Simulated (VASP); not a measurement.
Write the native input for VASP 6.6.1 that does the following.

```yaml
Task: single point
Functional: PBE
Potentials_or_basis: VASP PAW PBE potentials, release 64 (Si, Ge_d)
Cutoff: 500 eV
k_mesh: 6 × 6 × 2
Occupations: gaussian, width 0.2 eV
Spin: no spin polarisation
Dipole_correction: no
Further_INCAR_settings: ALGO = Normal; EDIFF = 1e-06; NBANDS = 46
```

The structure of SiGe5 lies in POSCAR:

```
SiGe5
1.0
    3.6526063632     -0.0000000032      0.0000000000
   -1.8263031789      3.1632499022      0.0000000000
    0.0000000000      0.0000000000     10.1903015289
Si Ge
1 5
Direct
    0.6666666667      0.3333333333      0.5000000000
    0.6666666667      0.3333333333      0.8350009103
    0.0000000000      0.0000000000      0.0000000000
    0.6666666667      0.3333333333      0.1649990897
    0.0000000000      0.0000000000      0.3501594575
    0.0000000000      0.0000000000      0.6498405425
```

The cell was generated, and may not be a known phase.

These files were run (other wordings do the same):

INCAR

```
PREC = Accurate ; ENCUT = 500
EDIFF = 1E-6 ; ISMEAR = 0
SIGMA = 0.2 ; LREAL = False
LASPH = True ; NELM = 120
ALGO = Normal ; ISIF = 2
LWAVE = False ; LCHARG = True
GGA = PE ; LELF = True
LVHAR = True ; NBANDS = 46
GGA_COMPAT = False
```

KPOINTS

```
regular mesh
0
Gamma
  6 6 2
```

Potentials or basis: VASP PAW PBE potentials, release 64 (Si, Ge_d).

The run is started by

```console
$ cat potpaw_PBE.64/Si/POTCAR potpaw_PBE.64/Ge_d/POTCAR > POTCAR
$ mpirun -np 1 vasp_std > vasp.out
```

Results of the run:

```json
{
  "Pressure": "0.2 GPa",
  "Largest force": "0.016 eV/Å",
  "Band gap on the k mesh": "zero (bands 37 and 38 overlap by 4.45 eV)"
}
```

It took 100 s on 1 thread of Intel Xeon 8481C (shared host), peak memory 0.25 GiB.
